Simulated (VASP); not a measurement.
# MnS (F-43m) in VASP: single point with PBE-based screened hybrid with 20 % exact exchange

Aim: the single point of MnS with PBE-based screened hybrid with 20 % exact exchange.

Everything below comes from runs of VASP 6.6.1. Logs are shortened: lines on timing, memory, paths and dates and some standing lists are left out, and cuts for length are marked.

## 1. The cell of the first run

The structure is cubic, space group F-43m (No. 216). Conventional cell: a = 5.600 Å, b = 5.600 Å, c = 5.600 Å, α = 90.00°, β = 90.00°, γ = 90.00°. Mn (site symmetry -43m) has 4 S at 2.42 Å within 3.2 Å. Within 3.2 Å of S (site symmetry -43m) lie 4 Mn at 2.42 Å.

## 2. Single point, PBE-based screened hybrid with 20 % exact exchange, collinear spin, ferromagnetic start

File POSCAR:

```
MnS
1.0
    0.0000000000      2.8000000000      2.8000000000
    2.8000000000      0.0000000000      2.8000000000
    2.8000000000      2.8000000000      0.0000000000
Mn S
1 1
Direct
    0.0000000000      0.0000000000      0.0000000000
    0.7500000000      0.7500000000      0.7500000000
```

File INCAR.step1:

```
PREC = Accurate
ENCUT = 520
EDIFF = 1E-5
ISMEAR = 0
SIGMA = 0.05
LREAL = F
LASPH = T
NELM = 150
ALGO = Normal
ISIF = 2
LWAVE = T
ISPIN = 2
MAGMOM = 5 0
LORBIT = 11
LMAXMIX = 4
NBANDS = 20
GGA = PE
KPAR = 2
```

File INCAR.step2:

```
PREC = Accurate
ENCUT = 520
EDIFF = 1E-6
ISMEAR = 0
SIGMA = 0.05
LREAL = F
LASPH = T
NELM = 150
ALGO = Normal
ISIF = 2
LWAVE = F
LCHARG = T
ISPIN = 2
MAGMOM = 5 0
LORBIT = 11
LMAXMIX = 4
GGA = PE
LHFCALC = T
AEXX = 0.2
HFSCREEN = 0.20787
PRECFOCK = Normal
LVHAR = T
NBANDS = 20
ISTART = 1
KPAR = 2
```

File KPOINTS:

```
Automatic mesh
0
Gamma
  6 6 6
```

Potentials or basis: VASP PAW PBE potentials, release 64 (Mn_pv, S).

The run is started by

```console
$ cat potpaw_PBE.64/Mn_pv/POTCAR potpaw_PBE.64/S/POTCAR > POTCAR
$ cp INCAR.step1 INCAR
$ mpirun -np 2 vasp_std > vasp.out
$ cp INCAR.step2 INCAR
$ mpirun -np 2 vasp_std > vasp.out
```

OUTCAR:

```text
PREC = Accurate
   ENCUT = 520
   EDIFF = 1E-6
   ISMEAR = 0
   LREAL = F
   LASPH = T
   NELM = 150
   ISIF = 2
   ISPIN = 2
   LORBIT = 11
   GGA = PE
   LHFCALC = T
   AEXX = 0.2
   HFSCREEN = 0.20787
   PRECFOCK = Normal
   ISTART = 1

 ion  position               nearest neighbor table
   1  0.000  0.000  0.000-   2 2.42   2 2.42   2 2.42   2 2.42
   2  0.750  0.750  0.750-   1 2.42   1 2.42   1 2.42   1 2.42

  LATTYP: Found a face centered cubic cell.
 ALAT       =     5.6000000000

  Lattice vectors:

 A1 = (   0.0000000000,   2.8000000000,   2.8000000000)
 A2 = (   2.8000000000,   0.0000000000,   2.8000000000)
 A3 = (   2.8000000000,   2.8000000000,   0.0000000000)

Analysis of symmetry for initial positions (statically):
=====================================================================
 Subroutine PRICEL returns:
 Original cell was already a primitive cell.

 Routine SETGRP: Setting up the symmetry group for a
 face centered cubic supercell.

 Subroutine GETGRP returns: Found 24 space group operations
 (whereof 24 operations were pure point group operations)
 out of a pool of 48 trial point group operations.

The static configuration has the point symmetry T_d .

Analysis of symmetry for dynamics (positions and initial velocities):
=====================================================================
 Subroutine PRICEL returns:
 Original cell was already a primitive cell.

 Routine SETGRP: Setting up the symmetry group for a
 face centered cubic supercell.

 Subroutine GETGRP returns: Found 24 space group operations
 (whereof 24 operations were pure point group operations)
 out of a pool of 48 trial point group operations.

The dynamic configuration has the point symmetry T_d .

Analysis of structural, dynamic, and magnetic symmetry:
=====================================================================
 Subroutine PRICEL returns:
 Original cell was already a primitive cell.

 Routine SETGRP: Setting up the symmetry group for a
 face centered cubic supercell.

 Subroutine GETGRP returns: Found 24 space group operations
 (whereof 24 operations were pure point group operations)
 out of a pool of 48 trial point group operations.

The overall configuration has the point symmetry T_d .

 Subroutine INISYM returns: Found 24 space group operations
 (whereof 24 operations are pure point group operations),
 and found     1 'primitive' translations

----------------------------------------------------------------------------------------

                                     Primitive cell

  volume of cell :      43.9040

  direct lattice vectors                    reciprocal lattice vectors
     0.000000000  2.800000000  2.800000000    -0.178571429  0.178571429  0.178571429
     2.800000000  0.000000000  2.800000000     0.178571429 -0.178571429  0.178571429
     2.800000000  2.800000000  0.000000000     0.178571429  0.178571429 -0.178571429

  length of vectors
     3.959797975  3.959797975  3.959797975     0.309294787  0.309294787  0.309294787

  position of ions in fractional coordinates (direct lattice)
     0.000000000  0.000000000  0.000000000
     0.750000000  0.750000000  0.750000000

  ion indices of the primitive-cell ions
   primitive index   ion index
                 1           1
                 2           2

----------------------------------------------------------------------------------------

 KPOINTS: Automatic mesh

Automatic generation of k-mesh.
 Grid dimensions read from file:
 generate k-points for:    6    6    6

 Generating k-lattice:

  Cartesian coordinates                     Fractional coordinates (reciprocal lattice)
    -0.029761905  0.029761905  0.029761905     0.166666667  0.000000000  0.000000000
     0.029761905 -0.029761905  0.029761905     0.000000000  0.166666667  0.000000000
     0.029761905  0.029761905 -0.029761905     0.000000000  0.000000000  0.166666667

  Length of vectors
     0.051549131  0.051549131  0.051549131

  Shift w.r.t. Gamma in fractional coordinates (k-lattice)
     0.000000000  0.000000000  0.000000000

 Subroutine IBZKPT returns following result:
 ===========================================

 Found     16 irreducible k-points:

 Following reciprocal coordinates:
            Coordinates               Weight
  0.000000  0.000000  0.000000      1.000000
  0.166667  0.000000  0.000000      8.000000
  0.333333  0.000000  0.000000      8.000000
  0.500000  0.000000  0.000000      4.000000
  0.166667  0.166667  0.000000      6.000000
  0.333333  0.166667  0.000000     24.000000
[... 8 lines left out ...]
 -0.333333  0.333333  0.166667     24.000000
 -0.333333  0.500000  0.166667     12.000000
   k-points           NKPTS =     16   k-points in BZ     NKDIM =    216   number of bands    NBANDS=     20
   number of dos      NEDOS =    301   number of ions     NIONS =      2
   total plane-waves  NPLWV =  27000
   dimension x,y,z NGX =    30 NGY =   30 NGZ =   30
   dimension x,y,z NGXF=    60 NGYF=   60 NGZF=   60
   ions per type =               1   1
   NGX,Y,Z   is equivalent  to a cutoff of  12.60, 12.60, 12.60 a.u.
   NGXF,Y,Z  is equivalent  to a cutoff of  25.19, 25.19, 25.19 a.u.
 SYSTEM =  unknown system
   PREC   = accura    normal or accurate (medium, high low for compatibility)
   ISTART =      1    job   : 0-new  1-cont  2-samecut
   ICHARG =      0    charge: 1-file 2-atom 10-const
   ISPIN  =      2    spin polarized calculation?
   LNONCOLLINEAR =      F non collinear calculations
   LSORBIT =      F    spin-orbit coupling
   LASPH  =      T    aspherical Exc in radial PAW
   ENCUT  =  520.0 eV  38.22 Ry    6.18 a.u.   7.36  7.36  7.36*2*pi/ulx,y,z
   NELM   =    150;   NELMIN=  2; NELMDL=  0     # of ELM steps
   EDIFF  = 0.1E-05   stopping-criterion for ELM
   LREAL  =      F    real-space projection
   EDIFFG = 0.1E-04   stopping-criterion for IOM
   NSW    =      0    number of steps for IOM
   IBRION =     -1    ionic relax: 0-MD 1-quasi-New 2-CG
   NFREE  =      0    steps in history (QN), initial steepest desc. (CG)
   ISIF   =      2    stress and relaxation
   ISYM   =      3    0-nonsym 1-usesym 2-fastsym
   POTIM  = 0.5000    time-step for ionic-motion
   TEBEG  =    0.0;   TEEND  =   0.0 temperature during run
   PSTRESS=    0.0 pullay stress
   NELECT =      19.0000    total number of electrons
   NUPDOWN=      -1.0000    fix difference up-down
   EMIN   =  10.00;   EMAX   =-10.00  energy-range for DOS
   EFERMI =   0.00;   METHOD = LEGACY
   ISMEAR =     0;   SIGMA  =   0.05  broadening in eV -4-tet -1-fermi 0-gaus
   EFERMI_NEDOS =   21; number of points for ismear=-14 and -15
   IALGO  =     38    algorithm
   IMIX   =      1    mixing-type and parameters
     AMIX     =   0.40;   BMIX     =  1.00
     AMIX_MAG =   1.60;   BMIX_MAG =  1.00
  volume/ion in A,a.u.               =      21.95       148.14
  Fermi-wavevector in a.u.,A,eV,Ry     =   1.238297  2.340041 20.862879  1.533378
  Thomas-Fermi vector in A             =   2.372828
   LORBIT       =     11    0 simple, 1 ext, 2 COOP (PROOUT), +10 PAW based schemes
   GGA     = PE    functional components
   LHFCALC =     T    Hartree Fock is set to
   PRECFOCK=normal    Normal, Fast or Accurate (Low or Medium for compatibility)
   ENCUT4O =  -1.0   cutoff for four orbital integrals eV
   NKREDX  =     1    reduce k-point grid by
   NKREDY  =     1    reduce k-point grid by
   NKREDZ  =     1    reduce k-point grid by
   AEXX    =    0.2000 exact exchange contribution
   HFSCREEN=    0.2079 screening length (either q_TF or 0.3 A-1)
   HFSCREENC=   0.2079 screening length for correlation (either q_TF or 0.3 A-1)
   ENCUTFOCK=  -1.0 apply spherical cutoff to Coloumb kernel
   IVDW    =     0    specifies the selected vdW correction
   LEPSILON=     F    determine dielectric tensor
   LRPA    =     F    only Hartree local field effects (RPA)
 spin polarized calculation
 Gauss-broadening in eV      SIGMA  =   0.05
  energy-cutoff  :      520.00
  volume of cell :       43.90
 maximum number of plane-waves:      1243
 NGX is ok and might be reduce to    30

 number of electron      18.9999987 magnetization       4.9988507

 Free energy of the ion-electron system (eV)
  ---------------------------------------------------
  ext. energy  EPLUGINS =         0.00000000
  ---------------------------------------------------
  free energy    TOTEN  =       -19.16406918 eV

  energy without entropy =      -19.16406918  energy(sigma->0) =      -19.16406918

 E-fermi :   4.2912     XC(G=0):  -8.0394

 val. band max:        3.9757222931   @ k =   0.0000   0.0000   0.0000
 cond. band min:       5.3561192699   @ k =   0.5000   0.5000   0.0000
 fundamental gap:      1.3803969768
 Fermi energy:         4.2912455261

 spin component 1

 k-point     1 :       0.0000    0.0000    0.0000
  band No.  band energies     occupation
      1     -50.0321      1.00000
      2     -50.0321      1.00000
      3     -50.0321      1.00000
      4     -10.7936      1.00000
      5      -1.7935      1.00000
      6      -1.7935      1.00000
[... 12 lines left out ...]
     19      17.0886      0.00000
     20      17.6715      0.00000

 k-point     2 :       0.1667    0.0000    0.0000
  band No.  band energies     occupation
      1     -50.0327      1.00000
      2     -50.0322      1.00000
      3     -50.0322      1.00000
      4     -10.6243      1.00000
      5      -1.9065      1.00000
      6      -1.7221      1.00000
[... 12 lines left out ...]
     19      16.3362      0.00000
     20      19.0046      0.00000
[... 280 lines left out ...]
      2     -50.0333      1.00000
      3     -50.0328      1.00000
      4      -9.8744      1.00000
      5      -1.8001      1.00000
      6      -1.5411      1.00000
[... 12 lines left out ...]
     19      18.1904      0.00000
     20      19.8792      0.00000

 k-point    16 :      -0.3333    0.5000    0.1667
  band No.  band energies     occupation
      1     -50.0345      1.00000
      2     -50.0333      1.00000
      3     -50.0331      1.00000
      4      -9.8122      1.00000
      5      -2.0615      1.00000
      6      -1.2096      1.00000
[... 12 lines left out ...]
     19      18.0273      0.00000
     20      18.3299      0.00000
 Fermi energy:         4.2912455261

 spin component 2

 k-point     1 :       0.0000    0.0000    0.0000
  band No.  band energies     occupation
      1     -43.8041      1.00000
      2     -43.8041      1.00000
      3     -43.8041      1.00000
      4     -10.4689      1.00000
      5       0.8808      1.00000
      6       0.8808      1.00000
[... 12 lines left out ...]
     19      17.8616      0.00000
     20      18.7042      0.00000

 k-point     2 :       0.1667    0.0000    0.0000
  band No.  band energies     occupation
      1     -43.8061      1.00000
      2     -43.8046      1.00000
      3     -43.8045      1.00000
      4     -10.3075      1.00000
      5       0.2176      1.00000
      6       0.8919      1.00000
[... 12 lines left out ...]
     19      17.3154      0.00000
     20      20.0790      0.00000
[... 281 lines left out ...]
      3     -43.8073      1.00000
      4      -9.5884      1.00000
      5      -0.7258      1.00000
      6      -0.0934      1.00000
[... 12 lines left out ...]
     19      18.9370      0.00000
     20      20.7959      0.00000

 k-point    16 :      -0.3333    0.5000    0.1667
  band No.  band energies     occupation
      1     -43.8108      1.00000
      2     -43.8089      1.00000
      3     -43.8082      1.00000
      4      -9.5288      1.00000
      5      -0.8149      1.00000
      6       0.0945      1.00000
[... 12 lines left out ...]
     19      18.7401      0.00000
     20      18.9510      0.00000

------------------------ aborting loop because EDIFF is reached ----------------------------------------

  FORCE on cell =-STRESS in cart. coord.  units (eV):
  Direction    XX          YY          ZZ          XY          YZ          ZX
  --------------------------------------------------------------------------------------
  -------------------------------------------------------------------------------------
  Total        0.7933635      0.7933635      0.7933635     -0.0000000      0.0000000      0.0000000
  in kB       28.9520091     28.9520091     28.9520091     -0.0000000      0.0000000      0.0000000
  external PRESSURE =      28.9520091 kB  Pullay stress =       0.0000000 kB

 VOLUME and BASIS-vectors are now :
 -----------------------------------------------------------------------------
  energy-cutoff  :      520.00
  volume of cell :       43.90
      direct lattice vectors                 reciprocal lattice vectors
     0.000000000  2.800000000  2.800000000    -0.178571429  0.178571429  0.178571429
     2.800000000  0.000000000  2.800000000     0.178571429 -0.178571429  0.178571429
     2.800000000  2.800000000  0.000000000     0.178571429  0.178571429 -0.178571429

 POSITION                                       TOTAL-FORCE (eV/Angst)
 -----------------------------------------------------------------------------------
      0.00000      0.00000      0.00000         0.000000      0.000000      0.000000
      4.20000      4.20000      4.20000        -0.000000     -0.000000     -0.000000
 -----------------------------------------------------------------------------------
    total drift:                               -0.000008      0.000001      0.000003

  FREE ENERGIE OF THE ION-ELECTRON SYSTEM (eV)
  ---------------------------------------------------
  free  energy   TOTEN  =       -19.1640691850 eV

  energy  without entropy=      -19.1640691850  energy(sigma->0) =      -19.16406918

 total charge

# of ion       s       p       d       tot
------------------------------------------
    1        0.262   6.218   4.872  11.353
    2        1.306   2.498   0.000   3.804
--------------------------------------------------
tot          1.568   8.716   4.872  15.156

 magnetization (x)

# of ion       s       p       d       tot
------------------------------------------
    1        0.044   0.061   4.400   4.505
    2        0.008   0.048   0.000   0.056
--------------------------------------------------
tot          0.053   0.108   4.400   4.561
```

Wall time 47 min (2 MPI ranks of AMD EPYC 7R13 (Zen 3), shared host); peak memory 0.29 GiB.

What came out:

```yaml
Free_energy: -19.1641 eV
Pressure: 2.9 GPa
Band_gap_on_the_k_mesh: 1.38 eV (least direct gap 1.83 eV)
Net_moment: 5.00 μB per cell
Site_moments: Mn +4.50; S +0.06 μB
Valence_electrons_inside_the_program's_atomic_spheres: Mn 11.35; S 3.80
```

Levels at points of the mesh, in eV from the valence-band top:
Spin up:
```
           k point  band 8  band 9  band 10  band 11  band 12  band 13  band 14  band 15  band 16  band 17
(0.00, 0.00, 0.00)   -4.40   -4.40     0.00     0.00     0.00     1.83     6.81     6.81     6.81    11.78
(0.50, 0.00, 0.00)   -4.31   -4.31    -4.07    -1.08    -1.08     3.85     7.20     7.20     7.88    12.11
(0.50, 0.50, 0.00)   -4.31   -4.21    -3.57    -2.69    -2.69     3.39     5.17    10.34    12.01    12.01
```
Spin down:
```
           k point  band 4  band 5  band 6  band 7  band 8  band 9  band 10  band 11
(0.00, 0.00, 0.00)  -14.44   -3.09   -3.09   -3.09    2.83    2.90     2.90     5.17
(0.50, 0.00, 0.00)  -13.74   -5.31   -3.07   -3.07    2.78    3.03     3.03     4.02
(0.50, 0.50, 0.00)  -13.51   -5.17   -3.31   -3.31    1.38    2.58     3.42     3.42
```

Caveat: the PAW data sets were made with another functional, which shifts forces and pressure a little; a cell with one magnetic atom can't hold antiferromagnetic order, which such compounds often take. A k mesh can miss the band edges.
